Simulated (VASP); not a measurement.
A run of VASP 6.6.1 is set up as follows.

Contents of INCAR:

```
PREC = Accurate
ENCUT = 520
EDIFF = 1E-6
ISMEAR = -1
SIGMA = 0.05
LREAL = False
LASPH = True
NELM = 80
ALGO = Normal
ISIF = 2
LWAVE = False
LCHARG = False
GGA = CA
NBANDS = 18
```

The input KPOINTS:

```
Automatic mesh
0
Gamma
  13 9 13
```

File POSCAR:

```
Ag
1.0
   -2.0010043344      2.0010043344      0.0000000000
    0.0000000000      0.0000000000      4.0020086688
    2.0010043344      2.0010043344      0.0000000000
Ag
2
Direct
    0.0000000000      0.0000000000      0.0000000000
    0.5000000000      0.5000000000      0.5000000000
```

Potentials or basis: VASP PAW LDA potentials, release 64 (Ag).

Launch:

```sh
$ cat potpaw_LDA.64/Ag/POTCAR > POTCAR
$ mpirun -np 1 vasp_std > vasp.out
```

What does it give for the pressure?

-0.2 GPa.

Predict the band gap on the k mesh.

zero (bands 11 and 12 overlap by 8.07 eV).

Cost: the LDA single point behind this (2 atoms in its input) took 44 s of wall time on one MPI rank of AMD EPYC 7R13 (Zen 3). The host was shared, so the time is rough.
